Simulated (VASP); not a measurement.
# SnBi5O2 (P-3m1) in VASP: relaxation of cell and atoms with PBE

Aim: the relaxation of cell and atoms of SnBi5O2 with PBE.

Everything below comes from runs of VASP 6.6.1. Logs are shortened: lines on timing, memory, paths and dates and some standing lists are left out, and cuts for length are marked.

**1. The cell of the first run**

The structure is trigonal, space group P-3m1 (No. 164). The conventional cell has a = 3.500 Å, b = 3.500 Å, c = 18.100 Å, α = 90.00°, β = 90.00°, γ = 120.00°. Within 3.0 Å of Sn (site symmetry -3m) lie 6 O at 2.25 Å. Bi (site symmetry 3m) has 3 O at 3.17 Å and 9 Bi at 3.46 to 3.50 Å and 3 Sn at 3.99 Å within 4.2 Å. Within 4.5 Å of Bi (site symmetry 3m) lie 12 Bi at 3.46 to 3.50 Å. Within 4.5 Å of Bi (site symmetry -3m) lie 12 Bi at 3.46 to 3.50 Å. Within 3.0 Å of O (site symmetry 3m) lie 3 Sn at 2.25 Å and 3 O at 2.84 Å.

**2. Relaxation of cell and atoms, PBE**

INCAR

```
ALGO     = Normal         # electronic algorithm
EDIFF    = 1E-7           # SCF threshold, eV
EDIFFG   = -0.08          # ionic threshold
ENCUT    = 1340           # plane-wave cutoff, eV
GGA      = PE             # functional
GGA_COMPAT= F            
IBRION   = 2              # ionic algorithm
ISIF     = 3              # what is computed and relaxed
ISMEAR   = 0              # smearing method
LASPH    = T              # aspherical terms in the spheres
LCHARG   = F              # write CHGCAR
LREAL    = F              # projectors in reciprocal space
LWAVE    = F              # write WAVECAR
NELM     = 120            # most SCF steps
NELMIN   = 4            
NSW      = 36             # ionic steps
PREC     = Accurate       # precision mode
SIGMA    = 0.2            # smearing width, eV
```

KPOINTS

```
k-points
0
Gamma
  5 5 1
```

POSCAR

```
SnBi5O2
1.0
    3.5000000000      0.0000000000      0.0000000000
   -1.7500000000      3.0310889100      0.0000000000
    0.0000000000      0.0000000000     18.1000000000
Sn Bi O
1 5 2
Direct
    0.0000000000      0.0000000000      0.0000000000
    0.6666666700      0.3333333300      0.1900000000
    0.3333333300      0.6666666700      0.8100000000
    0.3333333300      0.6666666700      0.3450000000
    0.0000000000      0.0000000000      0.5000000000
    0.6666666700      0.3333333300      0.6550000000
    0.3333333300      0.6666666700      0.0550000000
    0.6666666700      0.3333333300      0.9450000000
```

Potentials or basis: VASP PAW PBE potentials, release 64 (Sn_d, Bi_d, O_h).

Command:

```bash
$ cat potpaw_PBE.64/Sn_d/POTCAR potpaw_PBE.64/Bi_d/POTCAR potpaw_PBE.64/O_h/POTCAR > POTCAR
$ mpirun -np 1 vasp_std > vasp.out
```

OUTCAR:

```text
EDIFF = 1E-7
   EDIFFG = -0.08
   ENCUT = 1340
   GGA = PE
   IBRION = 2
   ISIF = 3
   ISMEAR = 0
   LASPH = T
   LREAL = F
   NELM = 120
   NELMIN = 4
   NSW = 36
   PREC = Accurate

 ion  position               nearest neighbor table
   1  0.000  0.000  0.000-   7 2.25   8 2.25   7 2.25   8 2.25   8 2.25   7 2.25
   2  0.667  0.333  0.190-   4 3.46   4 3.46   4 3.46
   3  0.333  0.667  0.810-   6 3.46   6 3.46   6 3.46
   4  0.333  0.667  0.345-   2 3.46   5 3.46   2 3.46   5 3.46   5 3.46   2 3.46
   5  0.000  0.000  0.500-   4 3.46   6 3.46   4 3.46   6 3.46   6 3.46   4 3.46
   6  0.667  0.333  0.655-   3 3.46   5 3.46   3 3.46   5 3.46   5 3.46   3 3.46
   7  0.333  0.667  0.055-   1 2.25   1 2.25   1 2.25
   8  0.667  0.333  0.945-   1 2.25   1 2.25   1 2.25

  LATTYP: Found a hexagonal cell.
 ALAT       =     3.5000000000
 C/A-ratio  =     5.1714285714

  Lattice vectors:

 A1 = (   3.5000000000,   0.0000000000,   0.0000000000)
 A2 = (  -1.7500000000,   3.0310889100,   0.0000000000)
 A3 = (   0.0000000000,   0.0000000000,  18.1000000000)

Analysis of symmetry for initial positions (statically):
=====================================================================
 Subroutine PRICEL returns:
 Original cell was already a primitive cell.

 Routine SETGRP: Setting up the symmetry group for a
 hexagonal supercell.

 Subroutine GETGRP returns: Found 12 space group operations
 (whereof 12 operations were pure point group operations)
 out of a pool of 24 trial point group operations.

The static configuration has the point symmetry D_3d.

Analysis of symmetry for dynamics (positions and initial velocities):
=====================================================================
 Subroutine PRICEL returns:
 Original cell was already a primitive cell.

 Routine SETGRP: Setting up the symmetry group for a
 hexagonal supercell.

 Subroutine GETGRP returns: Found 12 space group operations
 (whereof 12 operations were pure point group operations)
 out of a pool of 24 trial point group operations.

The dynamic configuration has the point symmetry D_3d.

 Subroutine INISYM returns: Found 12 space group operations
 (whereof 12 operations are pure point group operations),
 and found     1 'primitive' translations

----------------------------------------------------------------------------------------

                                     Primitive cell

  volume of cell :     192.0195

  direct lattice vectors                    reciprocal lattice vectors
     3.500000000  0.000000000  0.000000000     0.285714286  0.164957220  0.000000000
    -1.750000000  3.031088910  0.000000000     0.000000000  0.329914440  0.000000000
[... 87 lines left out ...]
   PSTRESS=    0.0 pullay stress
   NELECT =     101.0000    total number of electrons
   NUPDOWN=      -1.0000    fix difference up-down
   EMIN   =  10.00;   EMAX   =-10.00  energy-range for DOS
   EFERMI =   0.00;   METHOD = LEGACY
   ISMEAR =     0;   SIGMA  =   0.20  broadening in eV -4-tet -1-fermi 0-gaus
   EFERMI_NEDOS =   21; number of points for ismear=-14 and -15
   IALGO  =     38    algorithm
   IMIX   =      4    mixing-type and parameters
     AMIX     =   0.40;   BMIX     =  1.00
     AMIX_MAG =   1.60;   BMIX_MAG =  1.00
  volume/ion in A,a.u.               =      24.00       161.98
  Fermi-wavevector in a.u.,A,eV,Ry     =   1.321499  2.497271 23.760667  1.746360
  Thomas-Fermi vector in A             =   2.451248
   LORBIT       =      0    0 simple, 1 ext, 2 COOP (PROOUT), +10 PAW based schemes
   GGA     = PE    functional components
   LHFCALC =     F    Hartree Fock is set to
   AEXX    =    0.0000 exact exchange contribution
   IVDW    =     0    specifies the selected vdW correction
   LEPSILON=     F    determine dielectric tensor
   LRPA    =     F    only Hartree local field effects (RPA)
 conjugate gradient relaxation of ions
 non-spin polarized calculation
 Gauss-broadening in eV      SIGMA  =   0.20
  energy-cutoff  :     1340.00
  volume of cell :      192.02
 maximum number of plane-waves:     21469
 NGX is ok and might be reduce to    42

--------------------------------------- Ionic step        1  -------------------------------------------

 number of electron     101.0000001 magnetization

 Free energy of the ion-electron system (eV)
  ---------------------------------------------------
  ext. energy  EPLUGINS =         0.00000000
  ---------------------------------------------------
  free energy    TOTEN  =       -35.78512656 eV

  energy without entropy =      -35.71251065  energy(sigma->0) =      -35.74881861

------------------------ aborting loop because EDIFF is reached ----------------------------------------

  FORCE on cell =-STRESS in cart. coord.  units (eV):
  Direction    XX          YY          ZZ          XY          YZ          ZX
  --------------------------------------------------------------------------------------
  -------------------------------------------------------------------------------------
  Total       -0.8679385     -0.8679385      2.8221628      0.0000000      0.0000000     -0.0000000
  in kB       -7.2419284     -7.2419283     23.5476377      0.0000000      0.0000000     -0.0000000
  external PRESSURE =       3.0212603 kB  Pullay stress =       0.0000000 kB
[... 197 lines left out ...]
--------------------------------------- Ionic step        6  -------------------------------------------

 number of electron     101.0000000 magnetization

 E-fermi :   7.1154     XC(G=0):  -9.9335

 val. band max:        7.0391023484   @ k =   0.2000  -0.0000   0.0000
 cond. band min:       7.1384815026   @ k =   0.4000   0.2000   0.0000
 fundamental gap:      0.0993791542
 Fermi energy:         7.1153714566

 k-point     1 :       0.0000    0.0000    0.0000
  band No.  band energies     occupation
      1     -16.1934      2.00000
      2     -16.1934      2.00000
      3     -16.1933      2.00000
      4     -16.1933      2.00000
      5     -16.1785      2.00000
      6     -16.1781      2.00000
[... 429 lines left out ...]
--------------------------------------- Ionic step        9  -------------------------------------------

 number of electron     101.0000002 magnetization

 Free energy of the ion-electron system (eV)
  ---------------------------------------------------
  ext. energy  EPLUGINS =         0.00000000
  ---------------------------------------------------
  free energy    TOTEN  =       -36.16912961 eV

  energy without entropy =      -36.09576012  energy(sigma->0) =      -36.13244486

 E-fermi :   7.3655     XC(G=0): -10.0113

 val. band max:        7.1186056623   @ k =   0.2000   0.2000   0.0000
 cond. band min:       7.4466070580   @ k =   0.4000   0.2000   0.0000
 fundamental gap:      0.3280013957
 Fermi energy:         7.3654829827

 k-point     1 :       0.0000    0.0000    0.0000
  band No.  band energies     occupation
      1     -15.9419      2.00000
      2     -15.9419      2.00000
      3     -15.9418      2.00000
      4     -15.9418      2.00000
      5     -15.9246      2.00000
      6     -15.9242      2.00000
[... 339 lines left out ...]
  FREE ENERGIE OF THE ION-ELECTRON SYSTEM (eV)
  ---------------------------------------------------
  free  energy   TOTEN  =       -36.1691296088 eV

  energy  without entropy=      -36.0957601188  energy(sigma->0) =      -36.13244486

 reached required accuracy - stopping structural energy minimisation
```

CONTCAR:

```text
SnBi5O2
   1.00000000000000
     3.4283383430597922    0.0000000000000001    0.0000000000000000
    -1.7141691715298961    2.9690280948244578   -0.0000000000000001
     0.0000000000000001    0.0000000000000000   20.3133881916005663
  Sn              Bi              O
     1     5     2
Direct
     0.0000000000000000    0.0000000000000000    0.0000000000000000
     0.6666666699999979    0.3333333300000021    0.2029263323300051
     0.3333333300000021    0.6666666699999979    0.7970736676699949
     0.3333333300000021    0.6666666699999979    0.3336035036003609
     0.0000000000000000    0.0000000000000000    0.5000000000000000
     0.6666666699999979    0.3333333300000021    0.6663964963996393
     0.3333333300000021    0.6666666699999979    0.0473128222551039
     0.6666666699999979    0.3333333300000021    0.9526871777448961

  0.00000000E+00  0.00000000E+00  0.00000000E+00
  0.00000000E+00  0.00000000E+00  0.00000000E+00
  0.00000000E+00  0.00000000E+00  0.00000000E+00
  0.00000000E+00  0.00000000E+00  0.00000000E+00
  0.00000000E+00  0.00000000E+00  0.00000000E+00
  0.00000000E+00  0.00000000E+00  0.00000000E+00
  0.00000000E+00  0.00000000E+00  0.00000000E+00
  0.00000000E+00  0.00000000E+00  0.00000000E+00
```

It took 78 min on 1 thread of Intel Xeon 6975P-C (Granite Rapids), shared host; peak memory 0.95 GiB.

Results:

- Free energy: -36.1691 eV
- Relaxed volume: 25.85 Å³/atom
- Relaxed cell: a = 3.428 Å, b = 3.428 Å, c = 20.313 Å, α = 90.00°, β = 90.00°, γ = 120.00°
- Space group after relaxing (to 0.1 Å): P-3m1 (No. 164)
- Energy gained by relaxing: 48.0 meV/atom
- Ionic steps: 9
- Pressure after relaxing: 0.2 GPa
- Largest force after relaxing: 0.024 eV/Å
- Band gap on the k mesh: zero (an odd number of electrons rules out a gap without spin polarisation)

Forces in eV/Å, atoms in the order of the input:
```
Sn   0.000  0.000  0.000
Bi   0.000  0.000  0.003
Bi   0.000  0.000 -0.003
Bi   0.000  0.000 -0.024
Bi   0.000  0.000  0.000
Bi   0.000  0.000  0.024
O    0.000  0.000 -0.005
O    0.000  0.000  0.005
```

The path:
| step | energy change (eV) | largest force (eV/Å) | pressure (GPa) | volume (Å³) |
| --- | --- | --- | --- | --- |
| 1 | 0.0000 | 0.4722 | 0.30 | 192.02 |
| 2 | -0.1000 | 0.4394 | 0.15 | 193.25 |
| 3 | -0.2668 | 0.3119 | 0.55 | 196.59 |
| 4 | -0.2940 | 0.2238 | 1.09 | 198.04 |
| 5 | -0.2959 | 0.2267 | 1.63 | 198.92 |
| 6 | -0.3092 | 0.2897 | -1.61 | 211.04 |
| 7 | -0.3289 | 0.2304 | -0.32 | 205.49 |
| 8 | -0.3480 | 0.2172 | -0.24 | 205.81 |
| 9 | -0.3840 | 0.0242 | 0.20 | 206.77 |

Final structure:
```yaml
crystal:
  lattice:
    - [3.42834, 0.00000, 0.00000]
    - [-1.71417, 2.96903, 0.00000]
    - [0.00000, 0.00000, 20.31339]
  atoms:
    - { symbol: Sn, position: [0.00000, 0.00000, 0.00000] }
    - { symbol: Bi, position: [0.66667, 0.33333, 0.20293] }
    - { symbol: Bi, position: [0.33333, 0.66667, 0.79707] }
    - { symbol: Bi, position: [0.33333, 0.66667, 0.33360] }
    - { symbol: Bi, position: [0.00000, 0.00000, 0.50000] }
    - { symbol: Bi, position: [0.66667, 0.33333, 0.66640] }
    - { symbol: O, position: [0.33333, 0.66667, 0.04731] }
    - { symbol: O, position: [0.66667, 0.33333, 0.95269] }
```

Caveat: the k points lie up to 0.42 Å⁻¹ apart in the final cell, too coarse for converged energies and pressures of a metal; spin-orbit coupling is left out, which moves the levels of the heavy elements.

The gap in the log of VASP goes by the Fermi energy; the results here count the filled bands.